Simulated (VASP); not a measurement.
Crystal: TiSe2.

```
Se Ti
1.0
     3.55942    0.00000    0.00000
    -1.77971    3.08255    0.00000
     0.00000    0.00000    6.04376
Se Ti
2 1
Cartesian
  1.7797 1.0275 4.5014
  0.0000 2.0550 1.5424
  0.0000 0.0000 0.0000
```

Base run:

| Quantity | Value |
| --- | --- |
| Program | VASP 6.6.1 |
| Functional | BLYP |
| Potentials or basis | VASP PAW PBE potentials, release 64 (Se, Ti_sv) |
| Cutoff | 500 eV |
| k mesh | 9 × 9 × 5 |
| Occupations | fermi-dirac, width 0.05 eV |
| Spin | no spin polarisation |

Its results: band gap on the k mesh zero (bands 12 and 13 overlap by 0.50 eV); pressure 4.3 GPa; largest force 0.022 eV/Å.

Problem. The run is repeated on the same cell with these changes: functional from BLYP to SVWN5. What comes out?

Solution. Band gap on the k mesh zero (bands 12 and 13 overlap by 0.57 eV); pressure -6.1 GPa; largest force 0.440 eV/Å.

SVWN5 binds more tightly than BLYP, so the same cell stands under less pressure.

Caveats: the PAW data sets were made with another functional, which shifts forces and pressure a little; the cell stands under pressure (at least some runs); this functional lacks dispersion, which binds the layers, so the pressure and a relaxed spacing across them are unreliable (at least some runs); the cell stands under tension (at least some runs).

Wall time of the runs with 3 atoms in the input: SVWN5 single point, 32 s; BLYP single point, 55 s. They ran on one MPI rank of AMD EPYC 9R45 (Zen 5). Launch command: `mpirun -np 1 vasp_std > vasp.out`. The times give a sense of scale, and aren't a controlled comparison. The hosts were shared with other jobs.
